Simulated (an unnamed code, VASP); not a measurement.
This is a calculation of PbSe for VASP 6.6.1.

Contents of INCAR:

```
PREC     = Accurate       # precision mode
ENCUT    = 600            # plane-wave cutoff, eV
EDIFF    = 1E-7           # SCF threshold, eV
ISMEAR   = -1             # smearing method
SIGMA    = 0.05           # smearing width, eV
LREAL    = False          # projectors in reciprocal space
LASPH    = True           # aspherical terms in the spheres
NELM     = 60             # most SCF steps
ALGO     = Normal         # electronic algorithm
ISIF     = 3              # what is computed and relaxed
LWAVE    = False          # write WAVECAR
LCHARG   = False          # write CHGCAR
GGA      = RP             # functional
IVDW     = 12             # dispersion correction
IBRION   = 2              # ionic algorithm
NSW      = 60             # ionic steps
EDIFFG   = -0.01          # ionic threshold
```

File KPOINTS:

```
regular mesh
0
Gamma
  7 7 7
```

POSCAR

```
PbSe
1.0
    3.7843220000      0.0000000000      0.0000000000
    0.0000000000      3.7843220000      0.0000000000
    0.0000000000      0.0000000000      3.7843220000
Pb Se
1 1
Direct
    0.0000000000      0.0000000000      0.0000000000
    0.5000000000      0.5000000000      0.5000000000
```

Potentials or basis: VASP PAW PBE potentials, release 64 (Pb_d, Se).

Launch:

```sh
$ cat potpaw_PBE.64/Pb_d/POTCAR potpaw_PBE.64/Se/POTCAR > POTCAR
$ mpirun -np 1 vasp_std > vasp.out
```

Q: Translate it to the unnamed code. Potentials there: unnamed-code PAW.

A: As run (the cutoff follows the program's own potentials):

input.yaml

```yaml
crystal:
  lattice:
    - [3.784322, 0.0, 0.0]
    - [0.0, 3.784322, 0.0]
    - [0.0, 0.0, 3.784322]
  atoms:
    - { symbol: Pb, position: [0.0, 0.0, 0.0] }
    - { symbol: Se, position: [0.5, 0.5, 0.5] }
hamiltonian:
  xc: rpbe
  pseudopotentials: { kind: paw }
  dispersion: d3bj
kpoints:
  mp_grid: { grid: [7, 7, 7] }
scf:
  occupations: { method: fermi_dirac, width: 0.05 }
output:
  forces: true
  stress: true
  eigenvalues: true
relax:
  f_tol: 0.01
  max_steps: 40
  cell: { stress_tol: 0.05 }
```

Potentials or basis: unnamed-code PAW.

The run is started by

```bash
$ dft run input.yaml --threads 2 --pin off --max-ram 5632MiB --backend cpu --events-out ev --progress --plain --runs-dir out
```

Both were run:

|  | VASP | unnamed code | unnamed code less VASP |
| --- | --- | --- | --- |
| gap on the k mesh at the Fermi level, each at its own relaxed structure (eV) | none | none | - |
| relaxed volume (Å³/atom) | 20.01 | 20.00 | -0.012 |
| relaxed cell length with the largest relative difference (Å) | 3.421 | 3.420 | -0.0007 |

VASP's potentials were made for PBE, not for RPBE. A gap of «none» marks a metal or a gap that the smearing closes. VASP's potentials hold 20 valence electrons a cell and the unnamed code's 30, so a difference there can come from the potentials and not from the codes.

Neither program's run includes spin-orbit coupling. Noted on VASP's run: the volume moved by over 15 %. Noted on the unnamed code's run: the volume moved by over 15 %; the plane-wave basis is chosen anew once the cell has moved, so the energies of steps on either side of that aren't comparable.

Time and hardware:

- unnamed code: 8 s of wall time on 2 threads of an Arm Neoverse N1, started by `dft run input.yaml --threads 2 --pin off --max-ram 5632MiB --backend cpu --events-out ev --progress --plain --runs-dir out`.

Each time is that of a single run on a host shared with other jobs, which can slow it. The unnamed code's time covers its whole relaxation, of 6 steps. The unnamed code was a development build.
